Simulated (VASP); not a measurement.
# FeO (Fm-3m) in VASP: single point with PBE

Aim: the single point of FeO with PBE.

All numbers are computed with VASP 6.6.1; they aren't measurements. Logs are shortened: lines on timing, memory, paths and dates and some standing lists are left out, and cuts for length are marked.

### 1 The cell of the first run

Symmetry: Fm-3m, No. 225, cubic system. Conventional cell: a = 4.326 Å, b = 4.326 Å, c = 4.326 Å, α = 90.00°, β = 90.00°, γ = 90.00°. Fe (site symmetry m-3m) has 6 O at 2.16 Å within 2.9 Å. Within 2.9 Å of O (site symmetry m-3m) lie 6 Fe at 2.16 Å.

### 2 Single point, PBE, collinear spin, zero start

File INCAR:

```
SYSTEM = FeO
PREC = Accurate ; ENCUT = 600
EDIFF = 1E-6 ; ISMEAR = -1
SIGMA = 0.02 ; LREAL = .FALSE.
LASPH = .TRUE. ; NELM = 200
ALGO = Normal ; ISIF = 2
LWAVE = .FALSE. ; LCHARG = .FALSE.
ISPIN = 2 ; MAGMOM = 0 0
LORBIT = 11 ; NUPDOWN = 0.0
LMAXMIX = 4 ; GGA = PE
NBANDS = 18 ; GGA_COMPAT = .FALSE.
```

File KPOINTS:

```
regular mesh
0
G
  8 8 8
  0 0 0
```

File POSCAR:

```
FeO
1.0
    0.0000000000      2.1630000000      2.1630000000
    2.1630000000      0.0000000000      2.1630000000
    2.1630000000      2.1630000000      0.0000000000
Fe O
1 1
Direct
    0.0000000000      0.0000000000      0.0000000000
    0.5000000000      0.5000000000      0.5000000000
```

Potentials or basis: VASP PAW PBE potentials, release 64 (Fe, O).

Command:

```
$ cat potpaw_PBE.64/Fe/POTCAR potpaw_PBE.64/O/POTCAR > POTCAR
$ mpirun -np 1 vasp_std > vasp.out
```

OUTCAR:

```text
SYSTEM = FeO
   PREC = Accurate
   ENCUT = 600
   EDIFF = 1E-6
   ISMEAR = -1
   LREAL = .FALSE.
   LASPH = .TRUE.
   NELM = 200
   ISIF = 2
   ISPIN = 2
   LORBIT = 11
   NUPDOWN = 0.0
   GGA = PE

 ion  position               nearest neighbor table
   1  0.000  0.000  0.000-   2 2.16   2 2.16   2 2.16   2 2.16   2 2.16   2 2.16
   2  0.500  0.500  0.500-   1 2.16   1 2.16   1 2.16   1 2.16   1 2.16   1 2.16

  LATTYP: Found a face centered cubic cell.
 ALAT       =     4.3260000000

  Lattice vectors:

 A1 = (   0.0000000000,   2.1630000000,   2.1630000000)
 A2 = (   2.1630000000,   0.0000000000,   2.1630000000)
 A3 = (   2.1630000000,   2.1630000000,   0.0000000000)

Analysis of symmetry for initial positions (statically):
=====================================================================
 Subroutine PRICEL returns:
 Original cell was already a primitive cell.

 Routine SETGRP: Setting up the symmetry group for a
 face centered cubic supercell.

 Subroutine GETGRP returns: Found 48 space group operations
 (whereof 48 operations were pure point group operations)
 out of a pool of 48 trial point group operations.

The static configuration has the point symmetry O_h .

Analysis of symmetry for dynamics (positions and initial velocities):
=====================================================================
 Subroutine PRICEL returns:
 Original cell was already a primitive cell.

 Routine SETGRP: Setting up the symmetry group for a
 face centered cubic supercell.

 Subroutine GETGRP returns: Found 48 space group operations
 (whereof 48 operations were pure point group operations)
 out of a pool of 48 trial point group operations.

The dynamic configuration has the point symmetry O_h .

Analysis of structural, dynamic, and magnetic symmetry:
=====================================================================
 Subroutine PRICEL returns:
 Original cell was already a primitive cell.

 Routine SETGRP: Setting up the symmetry group for a
 face centered cubic supercell.

 Subroutine GETGRP returns: Found 48 space group operations
 (whereof 48 operations were pure point group operations)
 out of a pool of 48 trial point group operations.

The overall configuration has the point symmetry O_h .

 Subroutine INISYM returns: Found 48 space group operations
 (whereof 48 operations are pure point group operations),
 and found     1 'primitive' translations

----------------------------------------------------------------------------------------

                                     Primitive cell

  volume of cell :      20.2395

  direct lattice vectors                    reciprocal lattice vectors
     0.000000000  2.163000000  2.163000000    -0.231160425  0.231160425  0.231160425
     2.163000000  0.000000000  2.163000000     0.231160425 -0.231160425  0.231160425
     2.163000000  2.163000000  0.000000000     0.231160425  0.231160425 -0.231160425

  length of vectors
     3.058943935  3.058943935  3.058943935     0.400381601  0.400381601  0.400381601

  position of ions in fractional coordinates (direct lattice)
     0.000000000  0.000000000  0.000000000
     0.500000000  0.500000000  0.500000000

  ion indices of the primitive-cell ions
   primitive index   ion index
                 1           1
                 2           2

----------------------------------------------------------------------------------------

 KPOINTS: regular mesh

Automatic generation of k-mesh.
 Grid dimensions read from file:
 generate k-points for:    8    8    8

 Generating k-lattice:

  Cartesian coordinates                     Fractional coordinates (reciprocal lattice)
    -0.028895053  0.028895053  0.028895053     0.125000000  0.000000000  0.000000000
     0.028895053 -0.028895053  0.028895053     0.000000000  0.125000000  0.000000000
     0.028895053  0.028895053 -0.028895053     0.000000000  0.000000000  0.125000000

  Length of vectors
     0.050047700  0.050047700  0.050047700

  Shift w.r.t. Gamma in fractional coordinates (k-lattice)
     0.000000000  0.000000000  0.000000000

 Subroutine IBZKPT returns following result:
 ===========================================

 Found     29 irreducible k-points:

 Following reciprocal coordinates:
            Coordinates               Weight
  0.000000  0.000000  0.000000      1.000000
  0.125000  0.000000  0.000000      8.000000
  0.250000  0.000000  0.000000      8.000000
  0.375000  0.000000  0.000000      8.000000
  0.500000  0.000000  0.000000      4.000000
  0.125000  0.125000  0.000000      6.000000
[... 16 lines left out ...]
  0.500000  0.250000  0.125000     48.000000
 -0.375000  0.250000  0.125000     24.000000
 [... further k-points ...]
   k-points           NKPTS =     29   k-points in BZ     NKDIM =     29   number of bands    NBANDS=     18
   number of dos      NEDOS =    301   number of ions     NIONS =      2
   total plane-waves  NPLWV =  13824
   dimension x,y,z NGX =    24 NGY =   24 NGZ =   24
   dimension x,y,z NGXF=    48 NGYF=   48 NGZF=   48
   ions per type =               1   1
   NGX,Y,Z   is equivalent  to a cutoff of  13.04, 13.04, 13.04 a.u.
   NGXF,Y,Z  is equivalent  to a cutoff of  26.09, 26.09, 26.09 a.u.
 SYSTEM =  FeO
   PREC   = accura    normal or accurate (medium, high low for compatibility)
   ISTART =      0    job   : 0-new  1-cont  2-samecut
   ICHARG =      2    charge: 1-file 2-atom 10-const
   ISPIN  =      2    spin polarized calculation?
   LNONCOLLINEAR =      F non collinear calculations
   LSORBIT =      F    spin-orbit coupling
   LASPH  =      T    aspherical Exc in radial PAW
   ENCUT  =  600.0 eV  44.10 Ry    6.64 a.u.   6.11  6.11  6.11*2*pi/ulx,y,z
   NELM   =    200;   NELMIN=  2; NELMDL= -5     # of ELM steps
   EDIFF  = 0.1E-05   stopping-criterion for ELM
   LREAL  =      F    real-space projection
[... 7 lines left out ...]
   TEBEG  =    0.0;   TEEND  =   0.0 temperature during run
   PSTRESS=    0.0 pullay stress
   NELECT =      14.0000    total number of electrons
   NUPDOWN=       0.0000    fix difference up-down
   EMIN   =  10.00;   EMAX   =-10.00  energy-range for DOS
   EFERMI =   0.00;   METHOD = LEGACY
   ISMEAR =    -1;   SIGMA  =   0.02  broadening in eV -4-tet -1-fermi 0-gaus
   EFERMI_NEDOS =   21; number of points for ismear=-14 and -15
   IALGO  =     38    algorithm
   IMIX   =      4    mixing-type and parameters
     AMIX     =   0.40;   BMIX     =  1.00
     AMIX_MAG =   1.60;   BMIX_MAG =  1.00
  volume/ion in A,a.u.               =      10.12        68.29
  Fermi-wavevector in a.u.,A,eV,Ry     =   1.447830  2.736003 28.520703  2.096213
  Thomas-Fermi vector in A             =   2.565740
   LORBIT       =     11    0 simple, 1 ext, 2 COOP (PROOUT), +10 PAW based schemes
   GGA     = PE    functional components
   LHFCALC =     F    Hartree Fock is set to
   AEXX    =    0.0000 exact exchange contribution
   IVDW    =     0    specifies the selected vdW correction
   LEPSILON=     F    determine dielectric tensor
   LRPA    =     F    only Hartree local field effects (RPA)
 spin polarized calculation
  energy-cutoff  :      600.00
  volume of cell :       20.24
 maximum number of plane-waves:       692
   NGX = 13   NGY = 13   NGZ = 13

 number of electron      14.0000000 magnetization      -0.0000000

 number of electron      14.0000000 magnetization       0.0000000

 Free energy of the ion-electron system (eV)
  ---------------------------------------------------
  ext. energy  EPLUGINS =         0.00000000
  ---------------------------------------------------
  free energy    TOTEN  =       -13.48909355 eV

  energy without entropy =      -13.47649170  energy(sigma->0) =      -13.48279263

 E-fermi :   5.3424     XC(G=0): -12.1622

 val. band max:        5.3305980973   @ k =  -0.3750   0.3750   0.0000
 cond. band min:       5.3516746971   @ k =   0.5000   0.3750   0.1250
 fundamental gap:      0.0210765998
 Fermi energy:         5.3425317654

 spin component 1

 k-point     1 :       0.0000    0.0000    0.0000
  band No.  band energies     occupation
      1     -14.9640      1.00000
      2       1.8235      1.00000
      3       1.8235      1.00000
      4       1.8235      1.00000
      5       4.1095      1.00000
      6       4.1097      1.00000
[... 10 lines left out ...]
     17      27.3159      0.00000
     18      30.1893      0.00000

 k-point     2 :       0.1250    0.0000    0.0000
  band No.  band energies     occupation
      1     -14.8249      1.00000
      2       0.8542      1.00000
      3       1.3852      1.00000
      4       1.3853      1.00000
      5       4.2606      1.00000
      6       4.2608      1.00000
[... 10 lines left out ...]
     17      28.9673      0.00000
     18      32.3196      0.00000
[... 442 lines left out ...]
 k-point    24 :      -0.3750    0.2500    0.1250
  band No.  band energies     occupation
      1     -13.8573      1.00000
      2      -1.8633      1.00000
      3      -0.3963      1.00000
      4      -0.0064      1.00000
      5       4.7955      1.00000
      6       4.9481      1.00000
[... 10 lines left out ...]
     17      32.6387      0.00000
     18      33.9942      0.00000

 [... further k-points ...]

 spin component 2

 k-point     1 :       0.0000    0.0000    0.0000
  band No.  band energies     occupation
      1     -14.9640      1.00000
      2       1.8235      1.00000
      3       1.8235      1.00000
      4       1.8235      1.00000
      5       4.1094      1.00000
      6       4.1096      1.00000
[... 10 lines left out ...]
     17      27.3159      0.00000
     18      30.1894      0.00000

 k-point     2 :       0.1250    0.0000    0.0000
  band No.  band energies     occupation
      1     -14.8249      1.00000
      2       0.8542      1.00000
      3       1.3852      1.00000
      4       1.3853      1.00000
      5       4.2605      1.00000
      6       4.2606      1.00000
[... 10 lines left out ...]
     17      28.9673      0.00000
     18      32.3197      0.00000
[... 442 lines left out ...]
 k-point    24 :      -0.3750    0.2500    0.1250
  band No.  band energies     occupation
      1     -13.8574      1.00000
      2      -1.8633      1.00000
      3      -0.3963      1.00000
      4      -0.0064      1.00000
      5       4.7954      1.00000
      6       4.9479      1.00000
[... 10 lines left out ...]
     17      32.6387      0.00000
     18      33.9942      0.00000

 [... further k-points ...]
[... 5 lines left out ...]
  --------------------------------------------------------------------------------------
  -------------------------------------------------------------------------------------
  Total       -3.4216101     -3.4216101     -3.4216101     -0.0000000     -0.0000000     -0.0000000
  in kB     -270.8579243   -270.8579243   -270.8579243     -0.0000000     -0.0000000     -0.0000000
  external PRESSURE =    -270.8579243 kB  Pullay stress =       0.0000000 kB

 VOLUME and BASIS-vectors are now :
 -----------------------------------------------------------------------------
  energy-cutoff  :      600.00
  volume of cell :       20.24
      direct lattice vectors                 reciprocal lattice vectors
     0.000000000  2.163000000  2.163000000    -0.231160425  0.231160425  0.231160425
     2.163000000  0.000000000  2.163000000     0.231160425 -0.231160425  0.231160425
     2.163000000  2.163000000  0.000000000     0.231160425  0.231160425 -0.231160425

 POSITION                                       TOTAL-FORCE (eV/Angst)
 -----------------------------------------------------------------------------------
      0.00000      0.00000      0.00000         0.000000     -0.000000     -0.000000
      2.16300      2.16300      2.16300        -0.000000      0.000000      0.000000
 -----------------------------------------------------------------------------------
    total drift:                                0.000000     -0.000000      0.000000

  FREE ENERGIE OF THE ION-ELECTRON SYSTEM (eV)
  ---------------------------------------------------
  free  energy   TOTEN  =       -13.4890935479 eV

  energy  without entropy=      -13.4764917044  energy(sigma->0) =      -13.48279263

 total charge

# of ion       s       p       d       tot
------------------------------------------
    1        0.255   0.310   6.275   6.840
    2        1.547   3.369   0.000   4.915
--------------------------------------------------
tot          1.801   3.679   6.275  11.756

 magnetization (x)

# of ion       s       p       d       tot
------------------------------------------
    1        0.000   0.000   0.000   0.000
    2        0.000  -0.000   0.000  -0.000
--------------------------------------------------
tot          0.000  -0.000   0.000  -0.000
```

Run time: 22 s. Hardware: 1 thread of Intel Xeon 8481C, shared host; peak memory 0.16 GiB.

What came out:

| Property | Result |
| --- | --- |
| Free energy | -13.4891 eV |
| Pressure | -27.1 GPa |
| Net moment | 0.00 μB per cell |
| Valence electrons inside the program's atomic spheres | Fe 6.84; O 4.92 |

Caveat: the cell stands under tension; the total moment is fixed, so each spin has its own Fermi level.
